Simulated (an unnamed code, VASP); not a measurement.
## One calculation of Bi, two programs

```xyz
2
Lattice="4.0810 0.0000 0.0000 -2.0405 3.5342 0.0000 0.0000 0.0000 28.0000" Properties=species:S:1:pos:R:3 pbc="T T T"
Bi    0.0000    2.3562   14.1840
Bi    2.0405    1.1781   13.8160
```

Alike in both runs: task single point; functional LDA; k mesh 9 × 9 × 1; occupations gaussian, width 0.02 eV; no spin polarisation.

```csv
,VASP,unnamed code
version,VASP 6.6.1,unnamed code
potentials or method,"VASP PAW LDA potentials, release 64 (Bi_d)","scalar-relativistic, plane waves, PAW"
plane-wave cutoff (eV),520,420
valence electrons in the cell,30,30
```

VASP gave:

* gap on the k mesh at the Fermi level (eV): none
* rms of the force components (eV/Å): 2.776

Estimate the unnamed code's values.

gap on the k mesh at the Fermi level (eV): none; rms of the force components (eV/Å): 2.780.

LDA's correlation is that of Perdew and Zunger in VASP and of Perdew and Wang (1992) in the unnamed code. Atom by atom the forces differ by 0.004 eV/Å (rms over components). A gap of «none» marks a metal or a gap that the smearing closes.

Neither program's run includes spin-orbit coupling.

Cost of the runs:

- unnamed code: 6.2 s of wall time on 1 thread of an Arm Neoverse V1, started by `dft run input.yaml --threads 1 --pin off --max-ram 3072MiB --backend cpu --events-out ev --progress --plain --runs-dir out`.

Each time is that of a single run on a shared host, so it is rough. A run may also have computed things that aren't shown. The unnamed code was a development build.
